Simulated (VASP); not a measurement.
# MgInN2 (R3m) in VASP: single point with RPBE

Aim: the single point of MgInN2 with RPBE.

Everything below comes from runs of VASP 6.6.1. Logs are shortened: lines on timing, memory, paths and dates and some standing lists are left out, and cuts for length are marked.

## Step 1: The cell of the first run

It takes space group R3m (No. 160, trigonal). The conventional cell has a = 3.340 Å, b = 3.340 Å, c = 23.317 Å, α = 90.00°, β = 90.00°, γ = 120.00°. Mg (site symmetry 3m) has 6 N at 2.33 Å and 3 In at 3.13 Å within 3.2 Å. Within 3.0 Å of In (site symmetry 3m) lie 3 N at 2.25 Å. Within 3.0 Å of N (site symmetry 3m) lie 3 In at 2.25 Å and 3 Mg at 2.33 Å. Within 3.1 Å of N (site symmetry 3m) lie 3 Mg at 2.33 Å.

## Step 2: Single point, RPBE

File INCAR:

```
PREC     = Accurate       # precision mode
ENCUT    = 600            # plane-wave cutoff, eV
EDIFF    = 1E-6           # SCF threshold, eV
ISMEAR   = 0              # smearing method
SIGMA    = 0.1            # smearing width, eV
LREAL    = F              # projectors in reciprocal space
LASPH    = T              # aspherical terms in the spheres
NELM     = 120            # most SCF steps
ALGO     = Normal         # electronic algorithm
ISIF     = 2              # what is computed and relaxed
LWAVE    = F              # write WAVECAR
LCHARG   = F              # write CHGCAR
GGA      = RP             # functional
NBANDS   = 20             # bands
GGA_COMPAT= F
```

File KPOINTS:

```
Automatic mesh
0
Gamma
  3 3 3
```

File POSCAR:

```
MgInN2
1.0
    1.6701479908      0.9642603921      7.7724938132
   -1.6701479908      0.9642603921      7.7724938132
    0.0000000000     -1.9285207842      7.7724938132
Mg In N
1 1 2
Direct
    0.0000000000      0.0000000000      0.0000000000
    0.5609933300      0.5609933300      0.5609933300
    0.2772766700      0.2772766700      0.2772766700
    0.7227233300      0.7227233300      0.7227233300
```

Potentials or basis: VASP PAW PBE potentials, release 64 (Mg, In_d, N).

Run with:

```bash
cat potpaw_PBE.64/Mg/POTCAR potpaw_PBE.64/In_d/POTCAR potpaw_PBE.64/N/POTCAR > POTCAR
mpirun -np 1 vasp_std > vasp.out
```

OUTCAR:

```text
PREC = Accurate
   ENCUT = 600
   EDIFF = 1E-6
   ISMEAR = 0
   LREAL = F
   LASPH = T
   NELM = 120
   ISIF = 2
   GGA = RP

 ion  position               nearest neighbor table
   1  0.000  0.000  0.000-   4 2.33   4 2.33   3 2.33   3 2.33   4 2.33   3 2.33   2 3.13   2 3.13
                             2 3.13
   2  0.561  0.561  0.561-   3 2.25   3 2.25   3 2.25   1 3.13   1 3.13   1 3.13
   3  0.277  0.277  0.277-   2 2.25   2 2.25   2 2.25   1 2.33   1 2.33   1 2.33
   4  0.723  0.723  0.723-   1 2.33   1 2.33   1 2.33

  LATTYP: Found a trigonal (rhomboedric) cell.
 ALAT       =     8.0081741047
 COS(alpha) =     0.9130092864

  Lattice vectors:

 A1 = (   1.6701479908,   0.9642603921,   7.7724938132)
 A2 = (  -1.6701479908,   0.9642603921,   7.7724938132)
 A3 = (   0.0000000000,  -1.9285207842,   7.7724938132)

Analysis of symmetry for initial positions (statically):
=====================================================================
 Subroutine PRICEL returns:
 Original cell was already a primitive cell.

 Routine SETGRP: Setting up the symmetry group for a
 trigonal (rhombohedral) supercell.

 Subroutine GETGRP returns: Found  6 space group operations
 (whereof  6 operations were pure point group operations)
 out of a pool of 12 trial point group operations.

The static configuration has the point symmetry C_3v.

Analysis of symmetry for dynamics (positions and initial velocities):
=====================================================================
 Subroutine PRICEL returns:
 Original cell was already a primitive cell.

 Routine SETGRP: Setting up the symmetry group for a
 trigonal (rhombohedral) supercell.

 Subroutine GETGRP returns: Found  6 space group operations
 (whereof  6 operations were pure point group operations)
 out of a pool of 12 trial point group operations.

The dynamic configuration has the point symmetry C_3v.

 Subroutine INISYM returns: Found  6 space group operations
 (whereof  6 operations are pure point group operations),
 and found     1 'primitive' translations

----------------------------------------------------------------------------------------

                                     Primitive cell
[... 70 lines left out ...]
   ISPIN  =      1    spin polarized calculation?
   LNONCOLLINEAR =      F non collinear calculations
   LSORBIT =      F    spin-orbit coupling
   LASPH  =      T    aspherical Exc in radial PAW
   ENCUT  =  600.0 eV  44.10 Ry    6.64 a.u.  15.99 15.99 15.99*2*pi/ulx,y,z
   NELM   =    120;   NELMIN=  2; NELMDL= -5     # of ELM steps
   EDIFF  = 0.1E-05   stopping-criterion for ELM
   LREAL  =      F    real-space projection
   EDIFFG = 0.1E-04   stopping-criterion for IOM
   NSW    =      0    number of steps for IOM
   IBRION =     -1    ionic relax: 0-MD 1-quasi-New 2-CG
   NFREE  =      0    steps in history (QN), initial steepest desc. (CG)
   ISIF   =      2    stress and relaxation
   ISYM   =      2    0-nonsym 1-usesym 2-fastsym
   POTIM  = 0.5000    time-step for ionic-motion
   TEBEG  =    0.0;   TEEND  =   0.0 temperature during run
   PSTRESS=    0.0 pullay stress
   NELECT =      25.0000    total number of electrons
   NUPDOWN=      -1.0000    fix difference up-down
   EMIN   =  10.00;   EMAX   =-10.00  energy-range for DOS
   EFERMI =   0.00;   METHOD = LEGACY
   ISMEAR =     0;   SIGMA  =   0.10  broadening in eV -4-tet -1-fermi 0-gaus
   EFERMI_NEDOS =   21; number of points for ismear=-14 and -15
   IALGO  =     38    algorithm
   IMIX   =      4    mixing-type and parameters
     AMIX     =   0.40;   BMIX     =  1.00
     AMIX_MAG =   1.60;   BMIX_MAG =  1.00
  volume/ion in A,a.u.               =      18.78       126.71
  Fermi-wavevector in a.u.,A,eV,Ry     =   1.134578  2.144042 17.514348  1.287268
  Thomas-Fermi vector in A             =   2.271283
   LORBIT       =      0    0 simple, 1 ext, 2 COOP (PROOUT), +10 PAW based schemes
   GGA     = RP    functional components
   LHFCALC =     F    Hartree Fock is set to
   AEXX    =    0.0000 exact exchange contribution
   IVDW    =     0    specifies the selected vdW correction
   LEPSILON=     F    determine dielectric tensor
   LRPA    =     F    only Hartree local field effects (RPA)
 non-spin polarized calculation
 Gauss-broadening in eV      SIGMA  =   0.10
  energy-cutoff  :      600.00
  volume of cell :       75.10
 maximum number of plane-waves:      2536
   NGX = 31   NGY = 31   NGZ = 31

 number of electron      25.0000004 magnetization

 Free energy of the ion-electron system (eV)
  ---------------------------------------------------
  ext. energy  EPLUGINS =         0.00000000
  ---------------------------------------------------
  free energy    TOTEN  =       -15.72167034 eV

  energy without entropy =      -15.66767726  energy(sigma->0) =      -15.69467380

 E-fermi :   2.7927     XC(G=0):  -8.6431

 val. band max:        2.3849257667   @ k =   0.0000   0.0000   0.0000
 cond. band min:       2.7975407057   @ k =   0.3333   0.3333   0.0000
 fundamental gap:      0.4126149390
 Fermi energy:         2.7926711945

 k-point     1 :       0.0000    0.0000    0.0000
  band No.  band energies     occupation
      1     -12.5380      2.00000
      2     -11.9913      2.00000
      3     -11.9913      2.00000
      4     -11.8419      2.00000
      5     -11.7988      2.00000
      6     -11.7988      2.00000
[... 127 lines left out ...]
     19      11.4353      0.00000
     20      11.9408      0.00000

------------------------ aborting loop because EDIFF is reached ----------------------------------------

  FORCE on cell =-STRESS in cart. coord.  units (eV):
  Direction    XX          YY          ZZ          XY          YZ          ZX
  --------------------------------------------------------------------------------------
  -------------------------------------------------------------------------------------
  Total       -1.0660089     -1.0660089     -1.8163573      0.0000000      0.0000000      0.0000000
  in kB      -22.7410487    -22.7410487    -38.7481480      0.0000000      0.0000000      0.0000000
  external PRESSURE =     -28.0767485 kB  Pullay stress =       0.0000000 kB

 VOLUME and BASIS-vectors are now :
 -----------------------------------------------------------------------------
  energy-cutoff  :      600.00
  volume of cell :       75.10
      direct lattice vectors                 reciprocal lattice vectors
     1.670147991  0.964260392  7.772493813     0.299374668  0.172844045  0.042886278
    -1.670147991  0.964260392  7.772493813    -0.299374668  0.172844045  0.042886278
     0.000000000 -1.928520784  7.772493813     0.000000000 -0.345688090  0.042886278

 POSITION                                       TOTAL-FORCE (eV/Angst)
 -----------------------------------------------------------------------------------
      0.00000      0.00000      0.00000         0.000000     -0.000000      1.644828
      0.00000      0.00000     13.08095         0.000000      0.000000     -0.507662
      0.00000      0.00000      6.46539         0.000000     -0.000000     -0.353896
      0.00000      0.00000     16.85209         0.000000     -0.000000     -0.783270
 -----------------------------------------------------------------------------------
    total drift:                                0.000000      0.000000      0.000988

  FREE ENERGIE OF THE ION-ELECTRON SYSTEM (eV)
  ---------------------------------------------------
  free  energy   TOTEN  =       -15.7216703352 eV

  energy  without entropy=      -15.6676772559  energy(sigma->0) =      -15.69467380
```

stdout:

```text
POSCAR found type information on POSCAR MgInN
 POSCAR found :  3 types and       4 ions
 scaLAPACK will be used
 -----------------------------------------------------------------------------
|                                                                             |
|                                                                             |
|     You enforced a specific xc type in the INCAR file but a different       |
|     I HOPE YOU KNOW WHAT YOU ARE DOING!                                     |
|                                                                             |
 -----------------------------------------------------------------------------

 LDA part: xc-table for (Slater+PW92), standard interpolation
 POSCAR, INCAR and KPOINTS ok, starting setup
 FFT: planning ... GRIDC
 FFT: planning ... GRID_SOFT
 FFT: planning ... GRID
 WAVECAR not read
 entering main loop
```

It took 2 min on 1 thread of Intel Xeon (Emerald Rapids), shared host; peak memory 0.53 GiB.

What came out:

```yaml
Free_energy: -15.7217 eV
Pressure: -2.8 GPa
Largest_force: 1.645 eV/Å
Band_gap_on_the_k_mesh: zero (an odd number of electrons rules out a gap without spin polarisation)
```

Forces in eV/Å, atoms in the order of the input:
```
Mg   0.000  0.000  1.645
In   0.000  0.000 -0.508
N    0.000  0.000 -0.354
N    0.000  0.000 -0.783
```

Stress tensor (GPa, compression positive):
```
-2.27  0.00  0.00
 0.00 -2.27  0.00
 0.00  0.00 -3.87
```

Caveat: the k points lie up to 0.73 Å⁻¹ apart, too coarse for converged energies and pressures of a metal; the PAW data sets were made with another functional, which shifts forces and pressure a little; spin-orbit coupling is left out, which moves the levels of the heavy elements; an odd number of electrons without spin polarisation forces a metal; a magnetic or distorted state may lie lower.

The gap in the log of VASP goes by the Fermi energy; the results here count the filled bands.